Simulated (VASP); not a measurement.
# La (P6/mmm) in VASP: further runs

Runs on La. Level: PBEsol. Tasks: single point, relaxation of cell and atoms.

Program: VASP 6.6.1. These are calculated values, not measurements. Logs are shortened: lines on timing, memory, paths and dates and some standing lists are left out, and cuts for length are marked.

### 1 The cell of the first run

It takes space group P6/mmm (No. 191, hexagonal). The conventional cell has a = 3.286 Å, b = 3.286 Å, c = 3.210 Å, α = 90.00°, β = 90.00°, γ = 120.00°. Within 4.2 Å of La (site symmetry 6/mmm) lie 8 La at 3.21 to 3.29 Å.

This isn't the form of La at room conditions, which is double hcp.

### 2 Single point, PBEsol

Contents of INCAR:

```
SYSTEM = La
PREC     = Accurate       ! precision mode
ENCUT    = 520            ! plane-wave cutoff, eV
EDIFF    = 1E-6           ! SCF threshold, eV
ISMEAR   = -1             ! smearing method
SIGMA    = 0.08           ! smearing width, eV
LREAL    = .FALSE.        ! projectors in reciprocal space
LASPH    = .TRUE.         ! aspherical terms in the spheres
NELM     = 100            ! most SCF steps
ALGO     = Normal         ! electronic algorithm
ISIF     = 2              ! what is computed and relaxed
LWAVE    = .FALSE.        ! write WAVECAR
LCHARG   = .FALSE.        ! write CHGCAR
GGA      = PS             ! functional
NBANDS   = 12             ! bands
```

Contents of KPOINTS:

```
Automatic mesh
0
G
  13 13 12
  0 0 0
```

Contents of POSCAR:

```
La
1.0
    3.2856880742      0.0000000000      0.0000000000
   -1.6428440371      2.8454893412      0.0000000000
    0.0000000000      0.0000000000      3.2101033661
La
1
Direct
    0.0000000000      0.0000000000      0.0000000000
```

Potentials or basis: VASP PAW PBE potentials, release 64 (La).

Started as:

```
$ cat potpaw_PBE.64/La/POTCAR > POTCAR
$ mpirun -np 1 vasp_std > vasp.out
```

OUTCAR:

```text
SYSTEM = La
   PREC = Accurate
   ENCUT = 520
   EDIFF = 1E-6
   ISMEAR = -1
   LREAL = .FALSE.
   LASPH = .TRUE.
   NELM = 100
   ISIF = 2
   GGA = PS

 ion  position               nearest neighbor table
   1  0.000  0.000  0.000-

  LATTYP: Found a hexagonal cell.
 ALAT       =     3.2856880742
 C/A-ratio  =     0.9769957749

  Lattice vectors:

 A1 = (   3.2856880742,   0.0000000000,   0.0000000000)
 A2 = (  -1.6428440371,   2.8454893412,   0.0000000000)
 A3 = (   0.0000000000,   0.0000000000,   3.2101033661)

Analysis of symmetry for initial positions (statically):
=====================================================================
 Subroutine PRICEL returns:
 Original cell was already a primitive cell.

 Routine SETGRP: Setting up the symmetry group for a
 hexagonal supercell.

 Subroutine GETGRP returns: Found 24 space group operations
 (whereof 24 operations were pure point group operations)
 out of a pool of 24 trial point group operations.

The static configuration has the point symmetry D_6h.

Analysis of symmetry for dynamics (positions and initial velocities):
=====================================================================
 Subroutine PRICEL returns:
 Original cell was already a primitive cell.

 Routine SETGRP: Setting up the symmetry group for a
 hexagonal supercell.

 Subroutine GETGRP returns: Found 24 space group operations
 (whereof 24 operations were pure point group operations)
 out of a pool of 24 trial point group operations.

The dynamic configuration has the point symmetry D_6h.

 Subroutine INISYM returns: Found 24 space group operations
 (whereof 24 operations are pure point group operations),
 and found     1 'primitive' translations

----------------------------------------------------------------------------------------

                                     Primitive cell

  volume of cell :      30.0125

  direct lattice vectors                    reciprocal lattice vectors
     3.285688074  0.000000000  0.000000000     0.304350254  0.175716701  0.000000000
    -1.642844037  2.845489341  0.000000000     0.000000000  0.351433402  0.000000000
     0.000000000  0.000000000  3.210103366     0.000000000  0.000000000  0.311516449

  length of vectors
     3.285688074  3.285688074  3.210103366     0.351433402  0.351433402  0.311516449

  position of ions in fractional coordinates (direct lattice)
     0.000000000  0.000000000  0.000000000

  ion indices of the primitive-cell ions
   primitive index   ion index
                 1           1

----------------------------------------------------------------------------------------

 KPOINTS: Automatic mesh

Automatic generation of k-mesh.
 Grid dimensions read from file:
 generate k-points for:   13   13   12

 Generating k-lattice:

  Cartesian coordinates                     Fractional coordinates (reciprocal lattice)
     0.023411558  0.013516669  0.000000000     0.076923077  0.000000000  0.000000000
     0.000000000  0.027033339  0.000000000     0.000000000  0.076923077  0.000000000
     0.000000000  0.000000000  0.025959704     0.000000000  0.000000000  0.083333333

  Length of vectors
     0.027033339  0.027033339  0.025959704

  Shift w.r.t. Gamma in fractional coordinates (k-lattice)
     0.000000000  0.000000000  0.000000000

 Subroutine IBZKPT returns following result:
 ===========================================

 Found    147 irreducible k-points:

 Following reciprocal coordinates:
            Coordinates               Weight
  0.000000  0.000000  0.000000      1.000000
  0.076923  0.000000  0.000000      6.000000
  0.153846  0.000000  0.000000      6.000000
  0.230769  0.000000  0.000000      6.000000
  0.307692  0.000000  0.000000      6.000000
  0.384615  0.000000  0.000000      6.000000
[... 16 lines left out ...]
  0.076923  0.000000  0.083333     12.000000
  0.153846  0.000000  0.083333     12.000000
 [... further k-points ...]
   k-points           NKPTS =    147   k-points in BZ     NKDIM =    147   number of bands    NBANDS=     12
   number of dos      NEDOS =    301   number of ions     NIONS =      1
   total plane-waves  NPLWV =  13824
   dimension x,y,z NGX =    24 NGY =   24 NGZ =   24
   dimension x,y,z NGXF=    48 NGYF=   48 NGZF=   48
   ions per type =               1
   NGX,Y,Z   is equivalent  to a cutoff of  12.14, 12.14, 12.43 a.u.
   NGXF,Y,Z  is equivalent  to a cutoff of  24.29, 24.29, 24.86 a.u.
 SYSTEM =  La
   PREC   = accura    normal or accurate (medium, high low for compatibility)
   ISTART =      0    job   : 0-new  1-cont  2-samecut
   ICHARG =      2    charge: 1-file 2-atom 10-const
   ISPIN  =      1    spin polarized calculation?
   LNONCOLLINEAR =      F non collinear calculations
   LSORBIT =      F    spin-orbit coupling
   LASPH  =      T    aspherical Exc in radial PAW
   ENCUT  =  520.0 eV  38.22 Ry    6.18 a.u.   6.11  6.11  5.97*2*pi/ulx,y,z
   NELM   =    100;   NELMIN=  2; NELMDL= -5     # of ELM steps
   EDIFF  = 0.1E-05   stopping-criterion for ELM
   LREAL  =      F    real-space projection
   EDIFFG = 0.1E-04   stopping-criterion for IOM
   NSW    =      0    number of steps for IOM
   IBRION =     -1    ionic relax: 0-MD 1-quasi-New 2-CG
   NFREE  =      0    steps in history (QN), initial steepest desc. (CG)
   ISIF   =      2    stress and relaxation
   ISYM   =      2    0-nonsym 1-usesym 2-fastsym
   POTIM  = 0.5000    time-step for ionic-motion
   TEBEG  =    0.0;   TEEND  =   0.0 temperature during run
   PSTRESS=    0.0 pullay stress
   NELECT =      11.0000    total number of electrons
   NUPDOWN=      -1.0000    fix difference up-down
   EMIN   =  10.00;   EMAX   =-10.00  energy-range for DOS
   EFERMI =   0.00;   METHOD = LEGACY
   ISMEAR =    -1;   SIGMA  =   0.08  broadening in eV -4-tet -1-fermi 0-gaus
   EFERMI_NEDOS =   21; number of points for ismear=-14 and -15
   IALGO  =     38    algorithm
   IMIX   =      4    mixing-type and parameters
     AMIX     =   0.40;   BMIX     =  1.00
     AMIX_MAG =   1.60;   BMIX_MAG =  1.00
  volume/ion in A,a.u.               =      30.01       202.53
  Fermi-wavevector in a.u.,A,eV,Ry     =   1.171579  2.213964 18.675325  1.372598
  Thomas-Fermi vector in A             =   2.308021
   LORBIT       =      0    0 simple, 1 ext, 2 COOP (PROOUT), +10 PAW based schemes
   GGA     = PS    functional components
   LHFCALC =     F    Hartree Fock is set to
   AEXX    =    0.0000 exact exchange contribution
   IVDW    =     0    specifies the selected vdW correction
   LEPSILON=     F    determine dielectric tensor
   LRPA    =     F    only Hartree local field effects (RPA)
 non-spin polarized calculation
  energy-cutoff  :      520.00
  volume of cell :       30.01
 maximum number of plane-waves:       826
   NGX = 13   NGY = 13   NGZ = 11

 number of electron      10.9999999 magnetization

 Free energy of the ion-electron system (eV)
  ---------------------------------------------------
  ext. energy  EPLUGINS =         0.00000000
  ---------------------------------------------------
  free energy    TOTEN  =        -5.04568763 eV

  energy without entropy =       -5.00206669  energy(sigma->0) =       -5.02387716

 E-fermi :   9.7931     XC(G=0): -10.5548

 val. band max:        9.7928282073   @ k =   0.2308   0.1538   0.1667
 cond. band min:       9.8007222346   @ k =   0.1538   0.0769   0.1667
 fundamental gap:      0.0078940273
 Fermi energy:         9.7931267851

 k-point     1 :       0.0000    0.0000    0.0000
  band No.  band energies     occupation
      1     -23.0195      2.00000
      2      -5.3943      2.00000
      3      -5.0380      2.00000
      4      -5.0380      2.00000
      5       7.1260      2.00000
      6       8.4448      2.00000
      7      11.2389      0.00000
      8      11.6813      0.00000
      9      11.6813      0.00000
     10      12.4471      0.00000
     11      12.4482      0.00000
     12      12.4583      0.00000

 k-point     2 :       0.0769    0.0000    0.0000
  band No.  band energies     occupation
      1     -22.9906      2.00000
      2      -5.3708      2.00000
      3      -5.2509      2.00000
      4      -5.0826      2.00000
      5       7.3446      2.00000
      6       8.5962      2.00000
      7      10.7350      0.00002
      8      11.7653      0.00000
      9      12.0946      0.00000
     10      12.4314      0.00000
     11      12.4441      0.00000
     12      12.4652      0.00000

 k-point     3 :       0.1538    0.0000    0.0000
  band No.  band energies     occupation
      1     -22.9092      2.00000
      2      -5.8030      2.00000
      3      -5.3049      2.00000
      4      -5.2033      2.00000
      5       7.8168      2.00000
      6       8.9716      1.99993
      7      10.2662      0.00539
      8      11.9279      0.00000
      9      12.3266      0.00000
     10      12.4335      0.00000
     11      12.4605      0.00000
     12      12.5205      0.00000
[... 286 lines left out ...]
 k-point    23 :       0.0769    0.0000    0.0833
  band No.  band energies     occupation
      1     -22.9686      2.00000
      2      -5.5816      2.00000
      3      -5.2327      2.00000
      4      -5.0661      2.00000
      5       7.5754      2.00000
      6       8.8194      1.99999
      7      10.7643      0.00001
      8      11.7914      0.00000
      9      12.1027      0.00000
     10      12.3415      0.00000
     11      12.4513      0.00000
     12      12.4953      0.00000

 k-point    24 :       0.1538    0.0000    0.0833
  band No.  band energies     occupation
      1     -22.8874      2.00000
      2      -5.7855      2.00000
      3      -5.5088      2.00000
      4      -5.1864      2.00000
      5       8.0834      2.00000
      6       9.1311      1.99949
      7      10.3017      0.00346
      8      11.9457      0.00000
      9      12.2151      0.00000
     10      12.4288      0.00000
     11      12.4322      0.00000
     12      12.4928      0.00000

 [... further k-points ...]

------------------------ aborting loop because EDIFF is reached ----------------------------------------

  FORCE on cell =-STRESS in cart. coord.  units (eV):
  Direction    XX          YY          ZZ          XY          YZ          ZX
  --------------------------------------------------------------------------------------
  -------------------------------------------------------------------------------------
  Total        0.7746473      0.7746473      0.7808914      0.0000000      0.0000000      0.0000000
  in kB       41.3534986     41.3534986     41.6868321      0.0000000      0.0000000      0.0000000
  external PRESSURE =      41.4646097 kB  Pullay stress =       0.0000000 kB

 VOLUME and BASIS-vectors are now :
 -----------------------------------------------------------------------------
  energy-cutoff  :      520.00
  volume of cell :       30.01
      direct lattice vectors                 reciprocal lattice vectors
     3.285688074  0.000000000  0.000000000     0.304350254  0.175716701  0.000000000
    -1.642844037  2.845489341  0.000000000     0.000000000  0.351433402  0.000000000
     0.000000000  0.000000000  3.210103366     0.000000000  0.000000000  0.311516449

 POSITION                                       TOTAL-FORCE (eV/Angst)
 -----------------------------------------------------------------------------------
      0.00000      0.00000      0.00000         0.000000      0.000000      0.000000
 -----------------------------------------------------------------------------------
    total drift:                               -0.000000      0.000000      0.000000

  FREE ENERGIE OF THE ION-ELECTRON SYSTEM (eV)
  ---------------------------------------------------
  free  energy   TOTEN  =        -5.0456876266 eV

  energy  without entropy=       -5.0020666874  energy(sigma->0) =       -5.02387716
```

Run time: 26 s. Hardware: 1 thread of Intel Xeon 8481C, shared host; peak memory 0.19 GiB.

Results:

```
Free energy            : -5.0457 eV
Pressure               : 4.1 GPa
Band gap on the k mesh : zero (an odd number of electrons rules out a gap without spin polarisation)
```

Levels at points of the mesh, in eV from the Fermi level:
```tsv
k point	band 2	band 3	band 4	band 5	band 6	band 7	band 8	band 9	band 10	band 11
(0.00, 0.00, 0.00)	-15.19	-14.83	-14.83	-2.67	-1.35	1.45	1.89	1.89	2.65	2.66
(0.00, 0.00, 0.50)	-17.74	-14.58	-14.58	-0.50	1.20	1.65	2.39	2.39	2.74	2.74
```

Caveat: the cell stands under pressure; the PAW data sets were made with another functional, which shifts forces and pressure a little; spin-orbit coupling is left out, which moves the levels of the heavy elements.

(Part 1 of 2 ends here.)
